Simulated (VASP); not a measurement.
# WS2 in VASP: single point with PBEsol+D3(BJ)

Aim: the single point of WS2 with PBEsol+D3(BJ).

Program: VASP 6.6.1. These are calculated values, not measurements. Logs are shortened: lines on timing, memory, paths and dates and some standing lists are left out, and cuts for length are marked.

### 1 The cell of the first run

The cell holds a slab with vacuum, 3 atoms: a = 3.152 Å, b = 3.152 Å, c = 24.540 Å, α = 90.00°, β = 90.00°, γ = 120.00°.

### 2 Single point, PBEsol+D3(BJ)

Input file INCAR:

```
SYSTEM = WS2
ALGO = Normal ; DIPOL = 0.5 0.5 0.378
EDIFF = 1E-6 ; ENCUT = 400
GGA = PS ; GGA_COMPAT = .FALSE.
IDIPOL = 3 ; ISIF = 2
ISMEAR = 0 ; IVDW = 12
LASPH = .TRUE. ; LCHARG = .FALSE.
LDIPOL = .TRUE. ; LREAL = .FALSE.
LWAVE = .FALSE. ; NBANDS = 20
NELM = 120 ; NELMDL = -8
PREC = Accurate ; SIGMA = 0.04
```

Input file KPOINTS:

```
k-points
0
G
  12 12 1
  0 0 0
```

Input file POSCAR:

```
WS2
1.0
    3.1524268963      0.0000000000      0.0000000000
   -1.5762134482      2.7300817757      0.0000000000
    0.0000000000      0.0000000000     24.5400000000
S W
2 1
Direct
    0.6666666667      0.3333333333      0.3148368968
    0.6666666667      0.3333333333      0.4419059943
    0.3333333333      0.6666666667      0.3784891922
```

Potentials or basis: VASP PAW PBE potentials, release 64 (S, W_sv).

Run with:

```bash
$ cat potpaw_PBE.64/S/POTCAR potpaw_PBE.64/W_sv/POTCAR > POTCAR
$ mpirun -np 1 vasp_std > vasp.out
```

OUTCAR:

```text
SYSTEM = WS2
   EDIFF = 1E-6
   ENCUT = 400
   GGA = PS
   ISIF = 2
   ISMEAR = 0
   IVDW = 12
   LASPH = .TRUE.
   LREAL = .FALSE.
   NELM = 120
   NELMDL = -8
   PREC = Accurate
 IVDW          = 12

 ion  position               nearest neighbor table
   1  0.667  0.333  0.315-   3 2.40   3 2.40   3 2.40
   2  0.667  0.333  0.442-   3 2.39   3 2.39   3 2.39
   3  0.333  0.667  0.378-   2 2.39   2 2.39   2 2.39   1 2.40   1 2.40   1 2.40

  LATTYP: Found a hexagonal cell.
 ALAT       =     3.1524268963
 C/A-ratio  =     7.7844786913

  Lattice vectors:

 A1 = (   3.1524268963,   0.0000000000,   0.0000000000)
 A2 = (  -1.5762134482,   2.7300817757,   0.0000000000)
 A3 = (   0.0000000000,   0.0000000000,  24.5400000000)

Analysis of symmetry for initial positions (statically):
=====================================================================
 Subroutine PRICEL returns:
 Original cell was already a primitive cell.

 Routine SETGRP: Setting up the symmetry group for a
 hexagonal supercell.

 Subroutine GETGRP returns: Found  6 space group operations
 (whereof  6 operations were pure point group operations)
 out of a pool of 24 trial point group operations.

The static configuration has the point symmetry C_3v.

Analysis of symmetry for dynamics (positions and initial velocities):
=====================================================================
 Subroutine PRICEL returns:
 Original cell was already a primitive cell.

 Routine SETGRP: Setting up the symmetry group for a
 hexagonal supercell.

 Subroutine GETGRP returns: Found  6 space group operations
 (whereof  6 operations were pure point group operations)
 out of a pool of 24 trial point group operations.

The dynamic configuration has the point symmetry C_3v.

 Subroutine INISYM returns: Found  6 space group operations
 (whereof  6 operations are pure point group operations),
 and found     1 'primitive' translations

----------------------------------------------------------------------------------------

                                     Primitive cell

  volume of cell :     211.2006

  direct lattice vectors                    reciprocal lattice vectors
     3.152426896  0.000000000  0.000000000     0.317215921  0.183144697  0.000000000
    -1.576213448  2.730081776  0.000000000     0.000000000  0.366289394  0.000000000
     0.000000000  0.000000000 24.540000000     0.000000000  0.000000000  0.040749796

[... 83 lines left out ...]
   IBRION =     -1    ionic relax: 0-MD 1-quasi-New 2-CG
   NFREE  =      0    steps in history (QN), initial steepest desc. (CG)
   ISIF   =      2    stress and relaxation
   ISYM   =      2    0-nonsym 1-usesym 2-fastsym
   POTIM  = 0.5000    time-step for ionic-motion
   TEBEG  =    0.0;   TEEND  =   0.0 temperature during run
   PSTRESS=    0.0 pullay stress
   NELECT =      26.0000    total number of electrons
   NUPDOWN=      -1.0000    fix difference up-down
   EMIN   =  10.00;   EMAX   =-10.00  energy-range for DOS
   EFERMI =   0.00;   METHOD = LEGACY
   ISMEAR =     0;   SIGMA  =   0.04  broadening in eV -4-tet -1-fermi 0-gaus
   EFERMI_NEDOS =   21; number of points for ismear=-14 and -15
   IALGO  =     38    algorithm
   IMIX   =      4    mixing-type and parameters
     AMIX     =   0.40;   BMIX     =  1.00
     AMIX_MAG =   1.60;   BMIX_MAG =  1.00
  volume/ion in A,a.u.               =      70.40       475.08
  Fermi-wavevector in a.u.,A,eV,Ry     =   0.814393  1.538980  9.023880  0.663236
  Thomas-Fermi vector in A             =   1.924292
   LORBIT       =      0    0 simple, 1 ext, 2 COOP (PROOUT), +10 PAW based schemes
   GGA     = PS    functional components
   LHFCALC =     F    Hartree Fock is set to
   AEXX    =    0.0000 exact exchange contribution
   IVDW    =    12    specifies the selected vdW correction
   LEPSILON=     F    determine dielectric tensor
   LRPA    =     F    only Hartree local field effects (RPA)
 non-spin polarized calculation
 Gauss-broadening in eV      SIGMA  =   0.04
  energy-cutoff  :      400.00
  volume of cell :      211.20
 maximum number of plane-waves:      3862
 NGX is ok and might be reduce to    24
   NGX = 11   NGY = 11   NGZ = 81

 dipolmoment           0.000000      0.000000     -0.000046 electrons x Angstroem

 number of electron      25.9999997 magnetization

 dipolmoment           0.000000      0.000000      0.000175 electrons x Angstroem

 Free energy of the ion-electron system (eV)
  ---------------------------------------------------
  ext. energy  EPLUGINS =         0.00000000
  ---------------------------------------------------
  free energy    TOTEN  =       -25.24643968 eV

  energy without entropy =      -25.24643968  energy(sigma->0) =      -25.24643968

 E-fermi :  -2.3984     XC(G=0):  -3.1922

 val. band max:       -2.5852195004   @ k =   0.3333   0.3333   0.0000
 cond. band min:      -0.6894081070   @ k =   0.3333   0.3333   0.0000
 fundamental gap:      1.8958113934
 Fermi energy:        -2.3984416002

 k-point     1 :       0.0000    0.0000    0.0000
  band No.  band energies     occupation
      1     -76.4867      2.00000
      2     -40.7616      2.00000
      3     -40.5762      2.00000
      4     -40.5762      2.00000
      5     -17.4718      2.00000
      6     -15.7533      2.00000
[... 426 lines left out ...]
     19       4.5928      0.00000
     20       6.7975      0.00000

------------------------ aborting loop because EDIFF is reached ----------------------------------------

 vacuum level on the upper side and lower side of the slab       (xc-potential included)        -0.008        -0.012

 Edisp (eV)   -0.74424

 E8    (eV) :    -0.5016

  FORCE on cell =-STRESS in cart. coord.  units (eV):
  Direction    XX          YY          ZZ          XY          YZ          ZX
  --------------------------------------------------------------------------------------
  -------------------------------------------------------------------------------------
  Total      -0.80490    -0.80490     0.22003     0.00000    -0.00000     0.00000
  in kB      -6.10597    -6.10597     1.66915     0.00000    -0.00000     0.00000
  external pressure =       -3.51 kB  Pullay stress =        0.00 kB

 VOLUME and BASIS-vectors are now :
 -----------------------------------------------------------------------------
  energy-cutoff  :      400.00
  volume of cell :      211.20
      direct lattice vectors                 reciprocal lattice vectors
     3.152426896  0.000000000  0.000000000     0.317215921  0.183144697  0.000000000
    -1.576213448  2.730081776  0.000000000     0.000000000  0.366289394  0.000000000
     0.000000000  0.000000000 24.540000000     0.000000000  0.000000000  0.040749796

 POSITION                                       TOTAL-FORCE (eV/Angst)
 -----------------------------------------------------------------------------------
      1.57621      0.91003      7.72610         0.000000     -0.000000     -0.030488
      1.57621      0.91003     10.84437        -0.000000      0.000000      0.128371
     -0.00000      1.82005      9.28812         0.000000      0.000000     -0.097882
 -----------------------------------------------------------------------------------
    total drift:                               -0.000000      0.000000     -0.000189

  FREE ENERGIE OF THE ION-ELECTRON SYSTEM (eV)
  ---------------------------------------------------
  free  energy   TOTEN  =       -25.9906769791 eV

  energy  without entropy=      -25.9906769791  energy(sigma->0) =      -25.99067698

 vacuum level on the upper side and lower side of the slab         3.129         3.125
```

Wall time 1.9 min (1 thread of Intel Xeon 8259CL, shared host); peak memory 0.31 GiB.

What came out:

- Free energy: -25.9907 eV
- Largest force: 0.128 eV/Å
- Band gap on the k mesh: 1.90 eV
- Dispersion energy per atom: -0.248 eV

Forces on the atoms (eV/Å):
```
S    0.000  0.000 -0.030
S    0.000  0.000  0.128
W    0.000  0.000 -0.098
```

Levels at points of the mesh, in eV from the valence-band top:
```tsv
k point	band 10	band 11	band 12	band 13	band 14	band 15	band 16	band 17
(0.00, 0.00, 0.00)	-2.15	-1.61	-1.61	-0.08	2.98	2.98	3.18	3.18
(0.50, 0.00, 0.00)	-3.46	-2.15	-1.22	-0.95	2.98	3.42	4.11	4.89
```

Caveat: the PAW data sets were made with another functional, which shifts forces and pressure a little; spin-orbit coupling is left out, which moves the levels of the heavy elements.
